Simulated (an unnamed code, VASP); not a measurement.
## One calculation of HgTe, two programs

File POSCAR:

```
HgTe
1.0
    4.6424429264      0.0059962511     -0.0007900577
   -2.3160285574      3.9718876761     -0.0128835687
   -0.0017688822     -0.0343290411     10.3483959056
Hg Te
3 3
Direct
    0.2920638526      0.2804832855     -0.0052256170
   -0.0067127915      0.6882725867      0.6532619996
    0.7269363640     -0.0221242107      0.3383654017
    0.4869528383      0.4755015998      0.4779970441
   -0.0017552248      0.5183156589      0.1756623985
    0.4991542618     -0.0173562254      0.8372897504
```

Contents of INCAR.step1:

```
SYSTEM = HgTe
PREC     = Accurate       ! precision mode
ENCUT    = 520            ! plane-wave cutoff, eV
ISMEAR   = 0              ! smearing method
SIGMA    = 0.02           ! smearing width, eV
LREAL    = .FALSE.        ! projectors in reciprocal space
LASPH    = .TRUE.         ! aspherical terms in the spheres
NELM     = 60             ! most SCF steps
NBANDS   = 36             ! bands
GGA      = PE             ! functional
ALGO     = Normal         ! electronic algorithm
EDIFF    = 1E-4           ! SCF threshold, eV
LWAVE    = .TRUE.         ! write WAVECAR
LCHARG   = .FALSE.        ! write CHGCAR
```

The input INCAR.step2:

```
SYSTEM = HgTe
PREC     = Accurate       ! precision mode
ENCUT    = 520            ! plane-wave cutoff, eV
EDIFF    = 1E-6           ! SCF threshold, eV
ISMEAR   = 0              ! smearing method
SIGMA    = 0.02           ! smearing width, eV
LREAL    = .FALSE.        ! projectors in reciprocal space
LASPH    = .TRUE.         ! aspherical terms in the spheres
NELM     = 60             ! most SCF steps
ALGO     = Normal         ! electronic algorithm
ISIF     = 2              ! what is computed and relaxed
LWAVE    = .FALSE.        ! write WAVECAR
LCHARG   = .FALSE.        ! write CHGCAR
METAGGA  = R2SCAN         ! meta-GGA
LMIXTAU  = .TRUE.       
NBANDS   = 36             ! bands
ISTART   = 1
```

File KPOINTS:

```
regular mesh
0
G
  1 1 1
  0 0 0
```

Input for the unnamed code:

```yaml
crystal:
  lattice:
    - [4.6424429264, 0.0059962511, -0.0007900577]
    - [-2.3160285574, 3.9718876761, -0.0128835687]
    - [-0.0017688822, -0.0343290411, 10.3483959056]
  atoms:
    - { symbol: Hg, position: [0.2920638526, 0.2804832855, -0.005225617] }
    - { symbol: Hg, position: [-0.0067127915, 0.6882725867, 0.6532619996] }
    - { symbol: Hg, position: [0.726936364, -0.0221242107, 0.3383654017] }
    - { symbol: Te, position: [0.4869528383, 0.4755015998, 0.4779970441] }
    - { symbol: Te, position: [-0.0017552248, 0.5183156589, 0.1756623985] }
    - { symbol: Te, position: [0.4991542618, -0.0173562254, 0.8372897504] }
basis:
  ecutwfc: 500
kpoints:
  mp_grid: { grid: [1, 1, 1] }
hamiltonian:
  xc: r2scan
scf:
  occupations: { method: gaussian, width: 0.02 }
output:
  forces: true
  stress: true
  eigenvalues: true
```

Change from the starting cell: kmesh displaced: [1, 1, 1] Gamma-centred.

Alike in both runs: task single point; functional r2SCAN; k mesh 1 × 1 × 1; occupations gaussian, width 0.02 eV; no spin polarisation.

```csv
,VASP,unnamed code
version,VASP 6.6.1,unnamed code
potentials or method,"VASP PAW PBE potentials, release 64 (Hg, Te), cutoff 520 eV","scalar-relativistic, plane waves, PAW"
valence electrons in the cell,54,108
```

|  | VASP | unnamed code | unnamed code less VASP |
| --- | --- | --- | --- |
| gap on the k mesh at the Fermi level (eV) | 1.00 | 1.04 | +0.037 |
| least direct gap on the mesh (eV) | 1.00 | 1.04 | +0.037 |
| pressure (GPa) | 20.1 | 19.5 | -0.54 |
| traceless stress, the component that is largest in VASP (GPa) | -5.13 | -5.00 | +0.130 |
| rms of the force components (eV/Å) | 1.060 | 1.049 | -0.0108 |

VASP's potentials were made for PBE, not for r2SCAN. Atom by atom the forces differ by 0.027 eV/Å (rms over components). With one functional, cell and mesh, what is left measures potentials, basis and numerics. VASP's potentials hold 54 valence electrons a cell and the unnamed code's 108, so a difference there can come from the potentials and not from the codes.

The k mesh is coarse, so the values compare programs but aren't converged. Spin-orbit coupling is off throughout.

Time and hardware:

- unnamed code: 25 s of wall time on 1 thread of an Intel Xeon at 2.5 GHz (Skylake/Cascade Lake), started by `dft run input.yaml --threads 1 --pin off --max-ram 2560MiB --backend cpu --events-out ev --progress --plain --runs-dir out`.

Each time is that of a single run on a shared host, so it is rough. A time includes anything else that the run computed. The unnamed code was a development build.
